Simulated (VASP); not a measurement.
# CrN2 (I4/mmm) in VASP: a series of runs

CrN2 is run at these levels: PBE; tasks: single point, relaxation of cell and atoms.

Everything below comes from runs of VASP 6.6.1. Logs are shortened: lines on timing, memory, paths and dates and some standing lists are left out, and cuts for length are marked.

## Step 1: The cell of the first run

The structure is tetragonal, space group I4/mmm (No. 139). Conventional cell: a = 2.679 Å, b = 2.679 Å, c = 9.690 Å, α = 90.00°, β = 90.00°, γ = 90.00°. Within 2.7 Å of Cr (site symmetry 4/mmm) lie 8 N at 2.04 Å and 4 Cr at 2.68 Å. N (site symmetry 4mm) has 1 N at 1.50 Å within 2.0 Å.

## Step 2: Single point, PBE

INCAR

```
PREC = Accurate
ENCUT = 520
EDIFF = 1E-6
ISMEAR = 0
SIGMA = 0.1
LREAL = F
LASPH = T
NELM = 80
ALGO = Normal
ISIF = 2
LWAVE = F
LCHARG = F
GGA = PE
NBANDS = 18
```

KPOINTS

```
Automatic mesh
0
Gamma
  8 8 8
```

POSCAR

```
CrN2
1.0
   -1.3395705643      1.3395705643      4.8448419141
    1.3395705643     -1.3395705643      4.8448419141
    1.3395705643      1.3395705643     -4.8448419141
Cr N
1 2
Direct
    0.0000000000      0.0000000000      0.0000000000
    0.5771639075      0.5771639075      0.0000000000
    0.4228360925      0.4228360925      0.0000000000
```

Potentials or basis: VASP PAW PBE potentials, release 64 (Cr_pv, N).

Run with:

```sh
> cat potpaw_PBE.64/Cr_pv/POTCAR potpaw_PBE.64/N/POTCAR > POTCAR
> mpirun -np 1 vasp_std > vasp.out
```

OUTCAR:

```text
PREC = Accurate
   ENCUT = 520
   EDIFF = 1E-6
   ISMEAR = 0
   LREAL = F
   LASPH = T
   NELM = 80
   ISIF = 2
   GGA = PE

 ion  position               nearest neighbor table
   1  0.000  0.000  0.000-   2 2.04   2 2.04   2 2.04   3 2.04   2 2.04   3 2.04   3 2.04   3 2.04

   2  0.577  0.577  0.000-   3 1.50   1 2.04   1 2.04   1 2.04   1 2.04
   3  0.423  0.423  0.000-   2 1.50   1 2.04   1 2.04   1 2.04   1 2.04

  LATTYP: Found a body centered tetragonal cell.
 ALAT       =     2.6791411286
 C/A-ratio  =     3.6167127311

  Lattice vectors:

 A1 = (  -1.3395705643,   1.3395705643,   4.8448419141)
 A2 = (   1.3395705643,  -1.3395705643,   4.8448419141)
 A3 = (   1.3395705643,   1.3395705643,  -4.8448419141)

Analysis of symmetry for initial positions (statically):
=====================================================================
 Subroutine PRICEL returns:
 Original cell was already a primitive cell.

 Routine SETGRP: Setting up the symmetry group for a
 body centered tetragonal supercell.

 Subroutine GETGRP returns: Found 16 space group operations
 (whereof 16 operations were pure point group operations)
 out of a pool of 16 trial point group operations.

The static configuration has the point symmetry D_4h.

Analysis of symmetry for dynamics (positions and initial velocities):
=====================================================================
 Subroutine PRICEL returns:
 Original cell was already a primitive cell.

 Routine SETGRP: Setting up the symmetry group for a
 body centered tetragonal supercell.

 Subroutine GETGRP returns: Found 16 space group operations
 (whereof 16 operations were pure point group operations)
 out of a pool of 16 trial point group operations.

The dynamic configuration has the point symmetry D_4h.

 Subroutine INISYM returns: Found 16 space group operations
 (whereof 16 operations are pure point group operations),
 and found     1 'primitive' translations

----------------------------------------------------------------------------------------

                                     Primitive cell

  volume of cell :      34.7753

  direct lattice vectors                    reciprocal lattice vectors
    -1.339570564  1.339570564  4.844841914     0.000000000  0.373253947  0.103202542
     1.339570564 -1.339570564  4.844841914     0.373253947  0.000000000  0.103202542
     1.339570564  1.339570564 -4.844841914     0.373253947  0.373253947  0.000000000

  length of vectors
     5.202056494  5.202056494  5.202056494     0.387258665  0.387258665  0.527860794

  position of ions in fractional coordinates (direct lattice)
     0.000000000  0.000000000  0.000000000
     0.577163908  0.577163908  0.000000000
     0.422836092  0.422836092  0.000000000

  ion indices of the primitive-cell ions
   primitive index   ion index
                 1           1
                 2           2
                 3           3

----------------------------------------------------------------------------------------

 KPOINTS: Automatic mesh

Automatic generation of k-mesh.
 Grid dimensions read from file:
 generate k-points for:    8    8    8

 Generating k-lattice:

  Cartesian coordinates                     Fractional coordinates (reciprocal lattice)
     0.000000000  0.046656743  0.012900318     0.125000000  0.000000000 -0.000000000
     0.046656743  0.000000000  0.012900318     0.000000000  0.125000000 -0.000000000
     0.046656743  0.046656743  0.000000000     0.000000000  0.000000000  0.125000000

  Length of vectors
     0.048407333  0.048407333  0.065982599

  Shift w.r.t. Gamma in fractional coordinates (k-lattice)
     0.000000000  0.000000000  0.000000000

 Subroutine IBZKPT returns following result:
 ===========================================

 Found     59 irreducible k-points:

 Following reciprocal coordinates:
            Coordinates               Weight
  0.000000  0.000000  0.000000      1.000000
  0.125000  0.000000 -0.000000      8.000000
  0.250000  0.000000 -0.000000      8.000000
  0.375000  0.000000 -0.000000      8.000000
  0.500000  0.000000 -0.000000      4.000000
  0.125000  0.125000 -0.000000      8.000000
[... 16 lines left out ...]
  0.250000  0.125000  0.125000     16.000000
  0.375000  0.125000  0.125000      8.000000
 [... further k-points ...]
   k-points           NKPTS =     59   k-points in BZ     NKDIM =     59   number of bands    NBANDS=     18
   number of dos      NEDOS =    301   number of ions     NIONS =      3
   total plane-waves  NPLWV =  64000
   dimension x,y,z NGX =    40 NGY =   40 NGZ =   40
   dimension x,y,z NGXF=    80 NGYF=   80 NGZF=   80
   ions per type =               1   2
   NGX,Y,Z   is equivalent  to a cutoff of  12.78, 12.78, 12.78 a.u.
   NGXF,Y,Z  is equivalent  to a cutoff of  25.57, 25.57, 25.57 a.u.
 SYSTEM =  unknown system
   PREC   = accura    normal or accurate (medium, high low for compatibility)
   ISTART =      0    job   : 0-new  1-cont  2-samecut
   ICHARG =      2    charge: 1-file 2-atom 10-const
   ISPIN  =      1    spin polarized calculation?
   LNONCOLLINEAR =      F non collinear calculations
   LSORBIT =      F    spin-orbit coupling
   LASPH  =      T    aspherical Exc in radial PAW
   ENCUT  =  520.0 eV  38.22 Ry    6.18 a.u.   9.67  9.67  9.67*2*pi/ulx,y,z
   NELM   =     80;   NELMIN=  2; NELMDL= -5     # of ELM steps
   EDIFF  = 0.1E-05   stopping-criterion for ELM
   LREAL  =      F    real-space projection
   EDIFFG = 0.1E-04   stopping-criterion for IOM
   NSW    =      0    number of steps for IOM
   IBRION =     -1    ionic relax: 0-MD 1-quasi-New 2-CG
   NFREE  =      0    steps in history (QN), initial steepest desc. (CG)
   ISIF   =      2    stress and relaxation
   ISYM   =      2    0-nonsym 1-usesym 2-fastsym
   POTIM  = 0.5000    time-step for ionic-motion
   TEBEG  =    0.0;   TEEND  =   0.0 temperature during run
   PSTRESS=    0.0 pullay stress
   NELECT =      22.0000    total number of electrons
   NUPDOWN=      -1.0000    fix difference up-down
   EMIN   =  10.00;   EMAX   =-10.00  energy-range for DOS
   EFERMI =   0.00;   METHOD = LEGACY
   ISMEAR =     0;   SIGMA  =   0.10  broadening in eV -4-tet -1-fermi 0-gaus
   EFERMI_NEDOS =   21; number of points for ismear=-14 and -15
   IALGO  =     38    algorithm
   IMIX   =      4    mixing-type and parameters
     AMIX     =   0.40;   BMIX     =  1.00
     AMIX_MAG =   1.60;   BMIX_MAG =  1.00
  volume/ion in A,a.u.               =      11.59        78.23
  Fermi-wavevector in a.u.,A,eV,Ry     =   1.405375  2.655773 26.872568  1.975078
  Thomas-Fermi vector in A             =   2.527842
   LORBIT       =      0    0 simple, 1 ext, 2 COOP (PROOUT), +10 PAW based schemes
   GGA     = PE    functional components
   LHFCALC =     F    Hartree Fock is set to
   AEXX    =    0.0000 exact exchange contribution
   IVDW    =     0    specifies the selected vdW correction
   LEPSILON=     F    determine dielectric tensor
   LRPA    =     F    only Hartree local field effects (RPA)
 non-spin polarized calculation
 Gauss-broadening in eV      SIGMA  =   0.10
  energy-cutoff  :      520.00
  volume of cell :       34.78
 maximum number of plane-waves:       956
   NGX = 19   NGY = 19   NGZ = 19

 number of electron      21.9999999 magnetization

 Free energy of the ion-electron system (eV)
  ---------------------------------------------------
  ext. energy  EPLUGINS =         0.00000000
  ---------------------------------------------------
  free energy    TOTEN  =       -24.32657788 eV

  energy without entropy =      -24.31208047  energy(sigma->0) =      -24.31932918

 E-fermi :   4.7874     XC(G=0): -10.3602

 val. band max:        4.7496758450   @ k =  -0.2500   0.2500   0.0000
 cond. band min:       4.7982389937   @ k =   0.5000   0.5000   0.2500
 fundamental gap:      0.0485631487
 Fermi energy:         4.7873960450

 k-point     1 :       0.0000    0.0000    0.0000
  band No.  band energies     occupation
      1     -39.3169      2.00000
      2     -39.3169      2.00000
      3     -38.8062      2.00000
      4     -16.1198      2.00000
      5      -7.3179      2.00000
      6      -1.8807      2.00000
[... 10 lines left out ...]
     17      11.1794      0.00000
     18      12.0230      0.00000

 k-point     2 :       0.1250    0.0000   -0.0000
  band No.  band energies     occupation
      1     -39.3738      2.00000
      2     -39.3107      2.00000
      3     -38.8001      2.00000
      4     -15.9178      2.00000
      5      -7.2871      2.00000
      6      -1.7155      2.00000
[... 10 lines left out ...]
     17      11.1823      0.00000
     18      12.5497      0.00000

 k-point     3 :       0.2500    0.0000   -0.0000
  band No.  band energies     occupation
      1     -39.5090      2.00000
      2     -39.2953      2.00000
      3     -38.7855      2.00000
      4     -15.3938      2.00000
      5      -7.2104      2.00000
      6      -2.4298      2.00000
[... 10 lines left out ...]
     17      11.1865      0.00000
     18      13.5639      0.00000

 k-point     4 :       0.3750    0.0000   -0.0000
  band No.  band energies     occupation
      1     -39.6418      2.00000
      2     -39.2798      2.00000
      3     -38.7708      2.00000
      4     -14.8012      2.00000
      5      -7.1303      2.00000
      6      -3.8793      2.00000
[... 375 lines left out ...]
      4     -15.0717      2.00000
      5      -6.8176      2.00000
      6      -2.8829      2.00000
[... 10 lines left out ...]
     17      11.3575      0.00000
     18      14.1025      0.00000

 k-point    23 :       0.2500    0.1250    0.1250
  band No.  band energies     occupation
      1     -39.6017      2.00000
      2     -39.4518      2.00000
      3     -38.7514      2.00000
      4     -14.8427      2.00000
      5      -6.5226      2.00000
      6      -3.2308      2.00000
[... 10 lines left out ...]
     17      11.4785      0.00000
     18      14.7867      0.00000

 k-point    24 :       0.3750    0.1250    0.1250
  band No.  band energies     occupation
      1     -39.6526      2.00000
      2     -39.4426      2.00000
      3     -38.7455      2.00000
      4     -14.7478      2.00000
      5      -6.3897      2.00000
      6      -3.3497      2.00000
[... 10 lines left out ...]
     17      11.5879      0.00000
     18      15.4992      0.00000

 [... further k-points ...]

------------------------ aborting loop because EDIFF is reached ----------------------------------------

  FORCE on cell =-STRESS in cart. coord.  units (eV):
  Direction    XX          YY          ZZ          XY          YZ          ZX
  --------------------------------------------------------------------------------------
  -------------------------------------------------------------------------------------
  Total        0.1508067      0.1508067      0.2086385      0.0000000      0.0000000      0.0000000
  in kB        6.9480079      6.9480079      9.6124521      0.0000000      0.0000000      0.0000000
  external PRESSURE =       7.8361559 kB  Pullay stress =       0.0000000 kB

 VOLUME and BASIS-vectors are now :
 -----------------------------------------------------------------------------
  energy-cutoff  :      520.00
  volume of cell :       34.78
      direct lattice vectors                 reciprocal lattice vectors
    -1.339570564  1.339570564  4.844841914     0.000000000  0.373253947  0.103202542
     1.339570564 -1.339570564  4.844841914     0.373253947  0.000000000  0.103202542
     1.339570564  1.339570564 -4.844841914     0.373253947  0.373253947  0.000000000

 POSITION                                       TOTAL-FORCE (eV/Angst)
 -----------------------------------------------------------------------------------
      0.00000      0.00000      0.00000         0.000000      0.000000     -0.000000
      0.00000      0.00000      5.59254         0.000000      0.000000      0.133044
      0.00000      0.00000      4.09715        -0.000000     -0.000000     -0.133044
 -----------------------------------------------------------------------------------
    total drift:                                0.000000     -0.000000      0.000000

  FREE ENERGIE OF THE ION-ELECTRON SYSTEM (eV)
  ---------------------------------------------------
  free  energy   TOTEN  =       -24.3265778837 eV

  energy  without entropy=      -24.3120804665  energy(sigma->0) =      -24.31932918
```

Wall time 2.3 min (1 thread of AMD EPYC 7R43 (Zen 3), shared host); peak memory 0.21 GiB.

Results:

| Quantity | Value |
| --- | --- |
| Free energy | -24.3266 eV |
| Pressure | 0.8 GPa |
| Largest force | 0.133 eV/Å |
| Band gap on the k mesh | zero (band 11 reaches 4.83 eV, above the bottom of band 12 at 4.28 eV) |

Forces on the atoms (eV/Å):
```
Cr   0.000  0.000  0.000
N    0.000  0.000  0.133
N    0.000  0.000 -0.133
```

Levels at points of the mesh, in eV from the Fermi level:
```tsv
k point	band 8	band 9	band 10	band 11	band 12	band 13	band 14	band 15
(0.00, 0.00, 0.00)	-3.67	-3.66	-2.37	-2.37	-0.51	0.68	3.93	3.93
(0.50, 0.00, 0.00)	-4.71	-2.91	-0.80	-0.07	0.49	0.55	0.99	4.02
(0.50, 0.50, 0.00)	-5.32	-5.26	-3.92	0.04	0.83	1.53	4.24	4.34
(0.50, 0.50, 0.50)	-3.69	-3.66	-2.35	-2.35	-0.51	0.66	3.30	3.95
```

Caveat: the k points lie up to 0.41 Å⁻¹ apart; the run has no spin polarisation. With open d or f shells a metallic result of PBE can be an artefact of self-interaction; +U or a hybrid may open a gap.

## Step 3: Relaxation of cell and atoms, PBE

This run uses another cell than the first one, of 8.56 Å³/atom, 0.739 times its volume.

INCAR

```
ALGO = Normal ; EDIFF = 1E-6
EDIFFG = -0.04 ; ENCUT = 600
GGA = PE ; IBRION = 2
ISIF = 3 ; ISMEAR = 0
LASPH = True ; LCHARG = False
LREAL = False ; LWAVE = False
NELM = 100 ; NSW = 90
PREC = Accurate ; SIGMA = 0.1
```

KPOINTS

```
k-points
0
Gamma
  8 8 8
```

POSCAR

```
CrN2
1.0
   -1.3781039736      1.3781039736      3.3806613103
    1.3781039736     -1.3781039736      3.3806613103
    1.3781039736      1.3781039736     -3.3806613103
Cr N
1 2
Direct
    0.0000000000      0.0000000000      0.0000000000
    0.6650000000      0.6650000000      0.0000000000
    0.3350000000      0.3350000000      0.0000000000
```

Potentials or basis: VASP PAW PBE potentials, release 64 (Cr_pv, N).

Run with:

```sh
> cat potpaw_PBE.64/Cr_pv/POTCAR potpaw_PBE.64/N/POTCAR > POTCAR
> mpirun -np 1 vasp_std > vasp.out
```

It took 18 min on 1 thread of AMD EPYC 7R43 (Zen 3), shared host; peak memory 0.17 GiB.

Results (log left out):

```yaml
Free_energy: -24.2782 eV
Relaxed_volume: 10.27 Å³/atom
Relaxed_cell: a = 4.683 Å, b = 4.683 Å, c = 4.683 Å, α = 146.71°, β = 146.71°, γ = 47.79°
Space_group_after_relaxing_to_0.05_Å: I4/mmm (No. 139)
Energy_gained_by_relaxing: 447.9 meV/atom
Ionic_steps: 30
Pressure_after_relaxing: -0.1 GPa
Largest_force_after_relaxing: 0.021 eV/Å
Band_gap_on_the_k_mesh: zero (band 11 reaches 6.15 eV, above the bottom of band 12 at 5.58 eV)
```

Forces on the atoms (eV/Å):
```
Cr   0.000  0.000  0.000
N    0.000  0.000  0.021
N    0.000  0.000 -0.021
```

Stress tensor (GPa, compression positive):
```
-0.07  0.00  0.00
 0.00 -0.07  0.00
 0.00  0.00 -0.21
```

The path:
| step | energy change (eV) | largest force (eV/Å) | pressure (GPa) | volume (Å³) |
| --- | --- | --- | --- | --- |
| 1 | 0.0000 | 1.4018 | -34.54 | 25.68 |
| 2 | -0.0752 | 0.1790 | 60.36 | 19.40 |
| 3 | -0.5229 | 0.8127 | 1.26 | 22.11 |
| 4 | -0.5234 | 0.7946 | 2.70 | 22.02 |
| 5 | -0.5814 | 0.6704 | 2.09 | 22.19 |
| 6 | -0.7380 | 0.7652 | 3.81 | 22.72 |
| 7 | -0.7017 | 3.8205 | 30.23 | 23.81 |
| 8 | -0.8059 | 0.6575 | 5.94 | 22.93 |
| 9 | -0.9124 | 0.0299 | 13.68 | 23.37 |
| 10 | -0.9020 | 0.8733 | 18.41 | 23.54 |
| 11 | -0.9148 | 0.1600 | 14.77 | 23.41 |
| 12 | -0.9440 | 0.3898 | 13.33 | 23.78 |
| 13 | -0.9664 | 1.3038 | 11.70 | 24.71 |
| 14 | -1.0267 | 0.7998 | 5.01 | 25.43 |
| 15 | -1.0763 | 0.0729 | -5.87 | 26.86 |
| 16 | -1.1244 | 0.1354 | -4.99 | 26.89 |
| 17 | -1.2333 | 0.2342 | -1.00 | 26.94 |
| 18 | -1.2266 | 0.1608 | 12.90 | 26.86 |
| 19 | -1.2734 | 0.2259 | 4.78 | 26.94 |
| 20 | -1.2733 | 0.2244 | 5.39 | 26.93 |
| 21 | -1.2918 | 0.4443 | 2.30 | 27.59 |
| 22 | -1.3015 | 0.7744 | -2.30 | 28.73 |
| 23 | -1.3150 | 0.6660 | -1.86 | 29.10 |
| 24 | -1.3323 | 0.4439 | -0.84 | 29.78 |
| 25 | -1.3373 | 0.1109 | 2.13 | 31.15 |
| 26 | -1.3401 | 0.1055 | 0.94 | 30.62 |
| 27 | -1.3428 | 0.0731 | 0.11 | 30.75 |
| 28 | -1.3435 | 0.0433 | -0.60 | 30.85 |
| 29 | -1.3437 | 0.0490 | 0.16 | 30.78 |
| 30 | -1.3437 | 0.0212 | -0.12 | 30.80 |

Final structure:
```
Cr N
1.0
    -1.34113    1.34113    4.28131
     1.34113   -1.34113    4.28131
     1.34113    1.34113   -4.28131
Cr N
1 2
Direct
  0.00000 0.00000 0.00000
  0.58726 0.58726 0.00000
  0.41274 0.41274 0.00000
```

Levels at points of the mesh, in eV from the Fermi level:
```
           k point  band 7  band 8  band 9  band 10  band 11  band 12  band 13  band 14  band 15
(0.00, 0.00, 0.00)   -3.65   -3.65   -3.64    -2.38    -2.38    -0.50     0.72     3.90     3.90
(0.50, 0.00, 0.00)   -6.55   -4.80   -2.77    -0.82    -0.06     0.52     0.55     1.00     4.01
(0.50, 0.50, 0.00)   -6.73   -5.38   -5.15    -3.94     0.06     0.83     1.52     4.16     4.41
(0.50, 0.50, 0.50)   -3.72   -3.72   -3.65    -2.30    -2.30    -0.50     0.61     3.97     3.97
```

Caveat: the k points lie up to 0.41 Å⁻¹ apart in the final cell; the volume moved by over 15 % at a fixed basis, so the end points are rough; the run has no spin polarisation.
